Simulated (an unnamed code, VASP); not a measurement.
# WBr2Cl2 in VASP and in the unnamed code

```
W Br Cl
1.0
     2.00443   -8.86641    0.00000
     2.00443    8.86641    0.00000
     0.00000    0.00000    4.17624
W Br Cl
1 2 2
Direct
  0.00000 0.00000 0.00000
  0.16118 0.83882 0.00000
  0.83882 0.16118 0.00000
  0.00000 0.00000 0.50000
  0.50000 0.50000 0.00000
```

Alike in both runs: task single point; functional PBE; dispersion D3(BJ); k mesh 4 × 4 × 4; occupations gaussian, width 0.1 eV; collinear spin.

```csv
,VASP,unnamed code
version,VASP 6.6.1,unnamed code
potentials or method,"VASP PAW PBE potentials, release 64 (W_sv, Br, Cl)","scalar-relativistic, plane waves, PAW"
plane-wave cutoff (eV),520,420
valence electrons in the cell,42,42
```

|  | VASP | unnamed code | unnamed code less VASP |
| --- | --- | --- | --- |
| gap on the k mesh at the Fermi level (eV) | none | none | - |
| pressure (GPa) | 18.7 | 18.8 | +0.08 |
| traceless stress, the component that is largest in VASP (GPa) | -30.12 | -30.16 | -0.035 |
| rms of the force components (eV/Å) | 0.611 | 0.610 | -0.0013 |

Atom by atom the forces differ by 0.001 eV/Å (rms over components). A gap of «none» marks a metal or a gap that the smearing closes. The unnamed code's warnings: no starting moments.

The k mesh is coarse, so the values compare programs but aren't converged. Spin-orbit coupling is off throughout.

Cost of the runs:

|  | VASP | unnamed code |
| --- | --- | --- |
| wall time | not given | 28 s |
| run on | 1 core | 1 thread |
| processor | Intel Xeon Platinum 8488C (Sapphire Rapids) | Arm Neoverse N1 |
| launch command | `mpirun -np 1 vasp_std > vasp.out` | `dft run input.yaml --threads 1 --pin off --max-ram 2560MiB --backend cpu --events-out ev --progress --plain --runs-dir out` |

Each time is that of a single run on a host shared with other jobs, which can slow it. A run may also have computed things that aren't shown. The unnamed code was a development build.
